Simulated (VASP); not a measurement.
Crystal: Tc3Pt.

```
Tc Pt
1.0
     3.86750    0.00000    0.00000
     0.00000    3.86750    0.00000
     0.00000    0.00000    3.86750
Tc Pt
3 1
Direct
  0.00000 0.00000 0.00000
  0.00000 0.50000 0.50000
  0.50000 0.00000 0.50000
  0.50000 0.50000 0.00000
```

```yaml
Program: VASP 6.6.1
Task: relaxation of volume and atoms at fixed shape
Functional: LDA
Potentials_or_basis: VASP PAW LDA potentials, release 64 (Tc_pv, Pt)
Cutoff: 600 eV
k_mesh: 7 × 7 × 7
Occupations: fermi-dirac, width 0.05 eV
Spin: no spin polarisation
```

At the start: pressure -11.8 GPa; volume 14.46 Å³/atom.

**Question.** Where does the relaxation end?

**Answer.** Over 7 steps the energy falls by 20.0 meV/atom and the volume is 13.94 Å³/atom (-3.6 %); space group Pm-3m (No. 221, to 0.1 Å) before and after.

Step by step:
```csv
step,energy change (eV),largest force (eV/Å),pressure (GPa),volume (Å³)
1,0.0000,0.0000,-11.78,57.85
2,0.9047,0.0000,55.64,49.39
3,-0.0799,0.0000,-0.66,55.85
4,-0.0801,0.0000,-0.15,55.76
5,-0.0801,0.0000,0.13,55.72
6,-0.0801,0.0000,-0.29,55.80
7,-0.0801,0.0000,-0.02,55.74
```

Final structure:
```
Tc Pt
1.0
     3.82004    0.00000    0.00000
     0.00000    3.82004    0.00000
     0.00000    0.00000    3.82004
Tc Pt
3 1
Direct
  0.00000 0.00000 0.00000
  0.00000 0.50000 0.50000
  0.50000 0.00000 0.50000
  0.50000 0.50000 0.00000
```

Run time: the LDA cell relaxation behind this (4 atoms in its input) needed 55 s (wall time) on one MPI rank of Intel Xeon 6975P-C (Granite Rapids). Command: `mpirun -np 1 vasp_std > vasp.out`. The host was shared with other jobs.
